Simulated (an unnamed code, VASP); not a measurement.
## TaHO2 in VASP and in the unnamed code

The input INCAR:

```
SYSTEM = TaHO2
PREC = Accurate ; ENCUT = 520
EDIFF = 1E-6 ; ISMEAR = 0
SIGMA = 0.1 ; LREAL = .FALSE.
LASPH = .TRUE. ; NELM = 80
ALGO = Normal ; ISIF = 2
LWAVE = .FALSE. ; LCHARG = .TRUE.
GGA = PE ; LELF = .TRUE.
LVHAR = .TRUE. ; NBANDS = 34
```

The input KPOINTS:

```
Automatic mesh
0
G
  6 4 4
  0 0 0
```

File POSCAR:

```
TaHO2
1.0
    2.9537114620      0.0000000000      0.0000000000
    0.0000000000      5.0510613784      0.0000000000
    0.0000000000      0.0000000000      5.1153240445
Ta H O
2 2 4
Direct
    0.5000000000      0.0003171571      0.2498812571
    0.0000000000      0.9996828429      0.7498812571
    0.0000000000      0.5262663172      0.0836075949
    0.5000000000      0.4737336828      0.5836075949
    0.0000000000      0.2507326440      0.0828248464
    0.5000000000      0.2605411169      0.5836901160
    0.0000000000      0.7394588831      0.0836901160
    0.5000000000      0.7492673560      0.5828248464
```

Input for the unnamed code:

```yaml
crystal:
  lattice:
    - [2.953711462, 0.0, 0.0]
    - [0.0, 5.0510613784, 0.0]
    - [0.0, 0.0, 5.1153240445]
  atoms:
    - { symbol: Ta, position: [0.5, 0.0003171571, 0.2498812571] }
    - { symbol: Ta, position: [0.0, 0.9996828429, 0.7498812571] }
    - { symbol: H, position: [0.0, 0.5262663172, 0.0836075949] }
    - { symbol: H, position: [0.5, 0.4737336828, 0.5836075949] }
    - { symbol: O, position: [0.0, 0.250732644, 0.0828248464] }
    - { symbol: O, position: [0.5, 0.2605411169, 0.583690116] }
    - { symbol: O, position: [0.0, 0.7394588831, 0.083690116] }
    - { symbol: O, position: [0.5, 0.749267356, 0.5828248464] }
basis:
  ecutwfc: 420
kpoints:
  mp_grid: { grid: [6, 4, 4] }
hamiltonian:
  xc: pbe
scf:
  occupations: { method: gaussian, width: 0.1 }
  lower_state_search: "off"
output:
  forces: true
  stress: true
  eigenvalues: true
```

Change from the starting cell: the structure that the rattled cell fell into.

Alike in both runs: task single point; functional PBE; k mesh 6 × 4 × 4; occupations gaussian, width 0.1 eV; no spin polarisation.

|  | VASP | unnamed code |
| --- | --- | --- |
| version | VASP 6.6.1 | unnamed code |
| potentials or method | VASP PAW PBE potentials, release 64 (Ta_pv, H, O), cutoff 520 eV | scalar-relativistic, plane waves, PAW |
| valence electrons in the cell | 48 | 52 |

```tsv
	VASP	unnamed code	unnamed code less VASP
gap on the k mesh at the Fermi level (eV)	1.34	1.35	+0.004
least direct gap on the mesh (eV)	1.85	1.85	+0.001
pressure (GPa)	0.5	0.1	-0.43
rms of the force components (eV/Å)	0.034	0.001	-0.0322
```

Atom by atom the forces differ by 0.033 eV/Å (rms over components). The functional is the same, so the differences come from potentials, cutoffs and numerics. VASP's potentials hold 48 valence electrons a cell and the unnamed code's 52, so a difference there can come from the potentials and not from the codes.

Spin-orbit coupling is off throughout.

Time and hardware:

|  | VASP | unnamed code |
| --- | --- | --- |
| wall time | not given | 14 s |
| run on | 1 core | 1 thread |
| processor | Intel Xeon 6975P-C (Granite Rapids) | Arm Neoverse N1 |
| launch command | `mpirun -np 1 vasp_std > vasp.out` | `dft run input.yaml --threads 1 --pin off --max-ram 2560MiB --backend cpu --events-out ev --progress --plain --runs-dir out` |

Each time is that of a single run on a host shared with other jobs, which can slow it. A run may also have computed things that aren't shown. The unnamed code was a development build. These times show the scale of the cost.
